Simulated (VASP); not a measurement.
# Be (Pm-3m) in VASP: relaxation of cell and atoms with LDA

Aim: the relaxation of cell and atoms of Be with LDA.

All numbers are computed with VASP 6.6.1; they aren't measurements. Logs are shortened: lines on timing, memory, paths and dates and some standing lists are left out, and cuts for length are marked.

## (1) The cell of the first run

Symmetry: Pm-3m, No. 221, cubic system. Conventional cell: a = 2.070 Å, b = 2.070 Å, c = 2.070 Å, α = 90.00°, β = 90.00°, γ = 90.00°. Within 2.7 Å of Be (site symmetry m-3m) lie 6 Be at 2.07 Å.

This isn't the form of Be at room conditions, which is hcp.

## (2) Relaxation of cell and atoms, LDA

INCAR reads:

```
ALGO     = Normal         # electronic algorithm
EDIFF    = 1E-6           # SCF threshold, eV
EDIFFG   = -0.02          # ionic threshold
ENCUT    = 600            # plane-wave cutoff, eV
IBRION   = 2              # ionic algorithm
ISIF     = 3              # what is computed and relaxed
ISMEAR   = -1             # smearing method
LASPH    = True           # aspherical terms in the spheres
LCHARG   = False          # write CHGCAR
LREAL    = False          # projectors in reciprocal space
LWAVE    = False          # write WAVECAR
NELM     = 60             # most SCF steps
NSW      = 80             # ionic steps
PREC     = Accurate       # precision mode
SIGMA    = 0.1            # smearing width, eV
```

KPOINTS reads:

```
k-points
0
Gamma
  21 21 21
```

POSCAR reads:

```
Be
1.0
    2.0700000000      0.0000000000      0.0000000000
    0.0000000000      2.0700000000      0.0000000000
    0.0000000000      0.0000000000      2.0700000000
Be
1
Direct
    0.0000000000      0.0000000000      0.0000000000
```

Potentials or basis: VASP PAW LDA potentials, release 64 (Be).

On the command line:

```bash
cat potpaw_LDA.64/Be/POTCAR > POTCAR
mpirun -np 1 vasp_std > vasp.out
```

OUTCAR:

```text
EDIFF = 1E-6
   EDIFFG = -0.02
   ENCUT = 600
   IBRION = 2
   ISIF = 3
   ISMEAR = -1
   LASPH = True
   LREAL = False
   NELM = 60
   NSW = 80
   PREC = Accurate

 ion  position               nearest neighbor table
   1  0.000  0.000  0.000-

  LATTYP: Found a simple cubic cell.
 ALAT       =     2.0700000000

  Lattice vectors:

 A1 = (   2.0700000000,   0.0000000000,   0.0000000000)
 A2 = (   0.0000000000,   2.0700000000,   0.0000000000)
 A3 = (   0.0000000000,   0.0000000000,   2.0700000000)

Analysis of symmetry for initial positions (statically):
=====================================================================
 Subroutine PRICEL returns:
 Original cell was already a primitive cell.

 Routine SETGRP: Setting up the symmetry group for a
 simple cubic supercell.

 Subroutine GETGRP returns: Found 48 space group operations
 (whereof 48 operations were pure point group operations)
 out of a pool of 48 trial point group operations.

The static configuration has the point symmetry O_h .

Analysis of symmetry for dynamics (positions and initial velocities):
=====================================================================
 Subroutine PRICEL returns:
 Original cell was already a primitive cell.

 Routine SETGRP: Setting up the symmetry group for a
 simple cubic supercell.

 Subroutine GETGRP returns: Found 48 space group operations
 (whereof 48 operations were pure point group operations)
 out of a pool of 48 trial point group operations.

The dynamic configuration has the point symmetry O_h .

 Subroutine INISYM returns: Found 48 space group operations
 (whereof 48 operations are pure point group operations),
 and found     1 'primitive' translations

----------------------------------------------------------------------------------------

                                     Primitive cell

  volume of cell :       8.8697

  direct lattice vectors                    reciprocal lattice vectors
     2.070000000  0.000000000  0.000000000     0.483091787  0.000000000  0.000000000
     0.000000000  2.070000000  0.000000000     0.000000000  0.483091787  0.000000000
     0.000000000  0.000000000  2.070000000     0.000000000  0.000000000  0.483091787

  length of vectors
     2.070000000  2.070000000  2.070000000     0.483091787  0.483091787  0.483091787

  position of ions in fractional coordinates (direct lattice)
     0.000000000  0.000000000  0.000000000

  ion indices of the primitive-cell ions
   primitive index   ion index
                 1           1

----------------------------------------------------------------------------------------

 KPOINTS: k-points

Automatic generation of k-mesh.
 Grid dimensions read from file:
 generate k-points for:   21   21   21

 Generating k-lattice:

  Cartesian coordinates                     Fractional coordinates (reciprocal lattice)
     0.023004371  0.000000000  0.000000000     0.047619048  0.000000000  0.000000000
     0.000000000  0.023004371  0.000000000     0.000000000  0.047619048  0.000000000
     0.000000000  0.000000000  0.023004371     0.000000000  0.000000000  0.047619048

  Length of vectors
     0.023004371  0.023004371  0.023004371

  Shift w.r.t. Gamma in fractional coordinates (k-lattice)
     0.000000000  0.000000000  0.000000000

 Subroutine IBZKPT returns following result:
 ===========================================

 Found    286 irreducible k-points:

 Following reciprocal coordinates:
            Coordinates               Weight
  0.000000  0.000000  0.000000      1.000000
  0.047619  0.000000  0.000000      6.000000
  0.095238  0.000000  0.000000      6.000000
  0.142857  0.000000  0.000000      6.000000
  0.190476  0.000000  0.000000      6.000000
  0.238095  0.000000  0.000000      6.000000
[... 16 lines left out ...]
  0.142857  0.095238  0.000000     24.000000
  0.190476  0.095238  0.000000     24.000000
 [... further k-points ...]
   k-points           NKPTS =    286   k-points in BZ     NKDIM =    286   number of bands    NBANDS=      5
   number of dos      NEDOS =    301   number of ions     NIONS =      1
   total plane-waves  NPLWV =   5832
   dimension x,y,z NGX =    18 NGY =   18 NGZ =   18
   dimension x,y,z NGXF=    36 NGYF=   36 NGZF=   36
   ions per type =               1
   NGX,Y,Z   is equivalent  to a cutoff of  14.46, 14.46, 14.46 a.u.
   NGXF,Y,Z  is equivalent  to a cutoff of  28.91, 28.91, 28.91 a.u.
 SYSTEM =  unknown system
   PREC   = accura    normal or accurate (medium, high low for compatibility)
   ISTART =      0    job   : 0-new  1-cont  2-samecut
   ICHARG =      2    charge: 1-file 2-atom 10-const
   ISPIN  =      1    spin polarized calculation?
   LNONCOLLINEAR =      F non collinear calculations
   LSORBIT =      F    spin-orbit coupling
   LASPH  =      T    aspherical Exc in radial PAW
   ENCUT  =  600.0 eV  44.10 Ry    6.64 a.u.   4.13  4.13  4.13*2*pi/ulx,y,z
   NELM   =     60;   NELMIN=  2; NELMDL= -5     # of ELM steps
   EDIFF  = 0.1E-05   stopping-criterion for ELM
   LREAL  =      F    real-space projection
   EDIFFG = -.2E-01   stopping-criterion for IOM
   NSW    =     80    number of steps for IOM
   IBRION =      2    ionic relax: 0-MD 1-quasi-New 2-CG
   NFREE  =      1    steps in history (QN), initial steepest desc. (CG)
   ISIF   =      3    stress and relaxation
   ISYM   =      2    0-nonsym 1-usesym 2-fastsym
   POTIM  = 0.5000    time-step for ionic-motion
   TEBEG  =    0.0;   TEEND  =   0.0 temperature during run
   PSTRESS=    0.0 pullay stress
   NELECT =       2.0000    total number of electrons
   NUPDOWN=      -1.0000    fix difference up-down
   EMIN   =  10.00;   EMAX   =-10.00  energy-range for DOS
   EFERMI =   0.00;   METHOD = LEGACY
   ISMEAR =    -1;   SIGMA  =   0.10  broadening in eV -4-tet -1-fermi 0-gaus
   EFERMI_NEDOS =   21; number of points for ismear=-14 and -15
   IALGO  =     38    algorithm
   IMIX   =      4    mixing-type and parameters
     AMIX     =   0.40;   BMIX     =  1.00
     AMIX_MAG =   1.60;   BMIX_MAG =  1.00
  volume/ion in A,a.u.               =       8.87        59.86
  Fermi-wavevector in a.u.,A,eV,Ry     =   0.996432  1.882984 13.508917  0.992877
  Thomas-Fermi vector in A             =   2.128520
   LORBIT       =      0    0 simple, 1 ext, 2 COOP (PROOUT), +10 PAW based schemes
   GGA     = CA    functional components
   LHFCALC =     F    Hartree Fock is set to
   AEXX    =    0.0000 exact exchange contribution
   IVDW    =     0    specifies the selected vdW correction
   LEPSILON=     F    determine dielectric tensor
   LRPA    =     F    only Hartree local field effects (RPA)
 conjugate gradient relaxation of ions
 non-spin polarized calculation
  energy-cutoff  :      600.00
  volume of cell :        8.87
 maximum number of plane-waves:       308
 NGX is ok and might be reduce to    18

--------------------------------------- Ionic step        1  -------------------------------------------

 number of electron       2.0000000 magnetization

 Free energy of the ion-electron system (eV)
  ---------------------------------------------------
  ext. energy  EPLUGINS =         0.00000000
  ---------------------------------------------------
  free energy    TOTEN  =        -3.12409549 eV

  energy without entropy =       -3.11255229  energy(sigma->0) =       -3.11832389

 E-fermi :   5.7467     XC(G=0): -10.2350

 val. band max:        5.7274527891   @ k =   0.4286   0.1905   0.0000
 cond. band min:       5.7567187838   @ k =   0.4762   0.3333   0.0000
 fundamental gap:      0.0292659947
 Fermi energy:         5.7466728382

 k-point     1 :       0.0000    0.0000    0.0000
  band No.  band energies     occupation
      1      -4.6905      2.00000
      2      20.5038      0.00000
      3      20.5038      0.00000
      4      20.5038      0.00000
      5      26.6349      0.00000

 k-point     2 :       0.0476    0.0000    0.0000
  band No.  band energies     occupation
      1      -4.6316      2.00000
      2      19.5729      0.00000
      3      20.5661      0.00000
      4      20.5661      0.00000
      5      26.7111      0.00000

 k-point     3 :       0.0952    0.0000    0.0000
  band No.  band energies     occupation
      1      -4.4551      2.00000
      2      17.6781      0.00000
      3      20.7516      0.00000
      4      20.7516      0.00000
      5      26.9392      0.00000

 k-point     4 :       0.1429    0.0000    0.0000
  band No.  band energies     occupation
      1      -4.1620      2.00000
      2      15.5869      0.00000
      3      21.0556      0.00000
      4      21.0556      0.00000
      5      27.3181      0.00000
[... 208 lines left out ...]
 VOLUME and BASIS-vectors are now :
 -----------------------------------------------------------------------------
  energy-cutoff  :      600.00
  volume of cell :        9.60
      direct lattice vectors                 reciprocal lattice vectors
     2.125369892 -0.000000000  0.000000000     0.470506336 -0.000000000  0.000000000
     0.000000000  2.125369892  0.000000000     0.000000000  0.470506336  0.000000000
    -0.000000000 -0.000000000  2.125369892    -0.000000000 -0.000000000  0.470506336

 POSITION                                       TOTAL-FORCE (eV/Angst)
 -----------------------------------------------------------------------------------
      0.00000      0.00000      0.00000         0.000000      0.000000      0.000000
 -----------------------------------------------------------------------------------
    total drift:                               -0.000000     -0.000000     -0.000000

  FREE ENERGIE OF THE ION-ELECTRON SYSTEM (eV)
  ---------------------------------------------------
  free  energy   TOTEN  =        -3.1508438975 eV

  energy  without entropy=       -3.1389492316  energy(sigma->0) =       -3.14489656

--------------------------------------- Ionic step        3  -------------------------------------------

 number of electron       2.0000000 magnetization

 Free energy of the ion-electron system (eV)
  ---------------------------------------------------
  ext. energy  EPLUGINS =         0.00000000
  ---------------------------------------------------
  free energy    TOTEN  =        -3.15246681 eV

  energy without entropy =       -3.14043240  energy(sigma->0) =       -3.14644960

 E-fermi :   4.8653     XC(G=0):  -9.8960

 val. band max:        4.8252581031   @ k =   0.4286   0.1905   0.0476
 cond. band min:       4.8727211302   @ k =   0.4762   0.3333   0.0000
 fundamental gap:      0.0474630271
 Fermi energy:         4.8652732360

 k-point     1 :       0.0000    0.0000    0.0000
  band No.  band energies     occupation
      1      -4.9191      2.00000
      2      18.5721      0.00000
      3      18.5721      0.00000
      4      18.5721      0.00000
      5      24.5634      0.00000

 k-point     2 :       0.0476    0.0000    0.0000
  band No.  band energies     occupation
      1      -4.8627      2.00000
      2      17.7371      0.00000
      3      18.6292      0.00000
      4      18.6292      0.00000
      5      24.6341      0.00000

 k-point     3 :       0.0952    0.0000    0.0000
  band No.  band energies     occupation
      1      -4.6938      2.00000
      2      16.0023      0.00000
      3      18.7988      0.00000
      4      18.7988      0.00000
      5      24.8459      0.00000

 k-point     4 :       0.1429    0.0000    0.0000
  band No.  band energies     occupation
      1      -4.4129      2.00000
      2      14.0637      0.00000
      3      19.0766      0.00000
      4      19.0766      0.00000
      5      25.1977      0.00000
[... 173 lines left out ...]
 VOLUME and BASIS-vectors are now :
 -----------------------------------------------------------------------------
  energy-cutoff  :      600.00
  volume of cell :        9.87
      direct lattice vectors                 reciprocal lattice vectors
     2.145225565 -0.000000000  0.000000000     0.466151446 -0.000000000  0.000000000
     0.000000000  2.145225565  0.000000000     0.000000000  0.466151446  0.000000000
    -0.000000000 -0.000000000  2.145225565    -0.000000000 -0.000000000  0.466151446

 POSITION                                       TOTAL-FORCE (eV/Angst)
 -----------------------------------------------------------------------------------
      0.00000      0.00000      0.00000        -0.000000      0.000000      0.000000
 -----------------------------------------------------------------------------------
    total drift:                                0.000000     -0.000000     -0.000000

  FREE ENERGIE OF THE ION-ELECTRON SYSTEM (eV)
  ---------------------------------------------------
  free  energy   TOTEN  =        -3.1524668141 eV

  energy  without entropy=       -3.1404323951  energy(sigma->0) =       -3.14644960

 reached required accuracy - stopping structural energy minimisation
```

Run time: 6.5 s. Hardware: 1 thread of Intel Xeon 8481C, shared host; peak memory 0.12 GiB.

Results:

| Quantity | Value |
| --- | --- |
| Free energy | -3.1525 eV |
| Relaxed volume | 9.87 Å³/atom |
| Relaxed cell | a = 2.145 Å, b = 2.145 Å, c = 2.145 Å, α = 90.00°, β = 90.00°, γ = 90.00° |
| Space group after relaxing (to 0.1 Å) | Pm-3m (No. 221) |
| Energy gained by relaxing | 28.4 meV/atom |
| Ionic steps | 3 |
| Pressure after relaxing | -0.2 GPa |
| Band gap on the k mesh | zero (bands 1 and 2 overlap by 6.63 eV) |

Step by step:
| step | energy change (eV) | largest force (eV/Å) | pressure (GPa) | volume (Å³) |
| --- | --- | --- | --- | --- |
| 1 | 0.0000 | 0.0000 | 10.02 | 8.87 |
| 2 | -0.0267 | 0.0000 | 2.15 | 9.60 |
| 3 | -0.0284 | 0.0000 | -0.18 | 9.87 |

Final structure:
```
Be
1.0
     2.14523    0.00000    0.00000
     0.00000    2.14523    0.00000
     0.00000    0.00000    2.14523
Be
1
Direct
  0.00000 0.00000 0.00000
```

The gap in the log of VASP goes by the Fermi energy; the results here count the filled bands.